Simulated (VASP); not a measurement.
Input of a VASP 6.6.1 run:

INCAR

```
SYSTEM = Si2Mo
PREC = Accurate
ENCUT = 520
EDIFF = 1E-6
ISMEAR = 0
SIGMA = 0.1
LREAL = .False.
LASPH = .True.
NELM = 100
ALGO = Normal
ISIF = 2
LWAVE = .False.
LCHARG = .False.
GGA = PE
NBANDS = 31
```

Contents of KPOINTS:

```
Automatic mesh
0
Gamma
  12 12 6
  0 0 0
```

Contents of POSCAR:

```
Si2Mo
1.0
    3.2289105507      0.0000000000      0.0000000000
    0.0000000000      3.2289105507      0.0000000000
    0.0000000000      0.0000000000      7.7549246828
Si Mo
4 2
Direct
    0.0000000000      0.0000000000      0.3350991381
    0.5000000000      0.5000000000      0.1649008619
    0.5000000000      0.5000000000      0.8350991381
    0.0000000000      0.0000000000      0.6649008619
    0.0000000000      0.0000000000      0.0000000000
    0.5000000000      0.5000000000      0.5000000000
```

Potentials or basis: VASP PAW PBE potentials, release 64 (Si, Mo_sv).

Run with:

```bash
$ cat potpaw_PBE.64/Si/POTCAR potpaw_PBE.64/Mo_sv/POTCAR > POTCAR
$ mpirun -np 1 vasp_std > vasp.out
```

**Question.** Estimate the band gap on the k mesh.

**Answer.** Zero (bands 22 and 23 overlap by 0.85 eV).

**Question.** Predict the pressure.

**Answer.** 2.2 GPa.

**Question.** Estimate the largest force.

**Answer.** 0.028 eV/Å.

Stress tensor (GPa, compression positive):
```
-0.31  0.00  0.00
 0.00 -0.31  0.00
 0.00  0.00  7.30
```

Caveat: the cell differs from its parent crystal (uniaxial strain along c: -1.5 %); the stress differs along the axes, from -0 to 7 GPa.

Time and hardware: the PBE single point behind this (6 atoms in its input) took 77 s of wall time on one MPI rank of Intel Xeon 6975P-C (Granite Rapids). The host was shared, so the time is rough.
